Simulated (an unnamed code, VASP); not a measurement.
**LiF in VASP and in the unnamed code**

```
CELL_PARAMETERS angstrom
5.65743 0.00000 0.00000
-2.82871 4.89948 0.00000
0.00000 0.00000 25.92539
ATOMIC_POSITIONS crystal
F 0.16667 0.33333 0.30858
F 0.16667 0.83333 0.30858
F 0.66667 0.33333 0.30858
F 0.66667 0.83333 0.30858
F 0.50000 0.50000 0.39767
F 0.50000 0.00000 0.39767
F 0.00000 0.50000 0.39767
F 0.00000 0.00000 0.39767
F 0.83309 0.66553 0.48606
F 0.81828 0.15658 0.50340
F 0.33153 0.66150 0.48531
F 0.33241 0.17095 0.48603
Li 0.33333 0.16667 0.35312
Li 0.33333 0.66667 0.35312
Li 0.83333 0.16667 0.35312
Li 0.83333 0.66667 0.35312
Li 0.66573 0.33511 0.43575
Li 0.66617 0.83140 0.43580
Li 0.17136 0.33542 0.43517
Li 0.16394 0.83169 0.43669
Li 0.01753 0.51703 0.53160
Li 0.01886 0.99480 0.53247
Li 0.50542 0.50548 0.51621
Li 0.46015 0.98068 0.52833
```

Alike in both runs: task single point; functional PBE; dispersion D3(BJ); k mesh 3 × 3 × 1; occupations gaussian, width 0.05 eV; no spin polarisation.

```csv
,VASP,unnamed code
version,VASP 6.6.1,unnamed code
potentials or method,"VASP PAW PBE potentials, release 64 (F, Li_sv), cutoff 520 eV","scalar-relativistic, plane waves, PAW"
valence electrons in the cell,120,120
```

|  | VASP | unnamed code | unnamed code less VASP |
| --- | --- | --- | --- |
| gap on the k mesh at the Fermi level (eV) | none | none | - |
| rms of the force components (eV/Å) | 0.694 | 0.698 | +0.0040 |

A gap of «none» marks a metal or a gap that the smearing closes.

The k mesh is coarse, so the values compare programs but aren't converged. Noted on VASP's run: the cutoff is short for stress, so the pressure is rough.

Cost of the runs:

|  | VASP | unnamed code |
| --- | --- | --- |
| wall time | not given | 24 s |
| run on | 1 core | 2 threads |
| processor | Intel Xeon 6975P-C | Arm Neoverse V1 |
| launch command | `mpirun -np 1 vasp_std > vasp.out` | `dft run input.yaml --threads 2 --pin off --max-ram 5120MiB --backend cpu --events-out ev --progress --plain --runs-dir out` |

Each time is that of a single run on a host shared with other jobs, which can slow it. A run may also have computed things that aren't shown. The unnamed code was a development build.
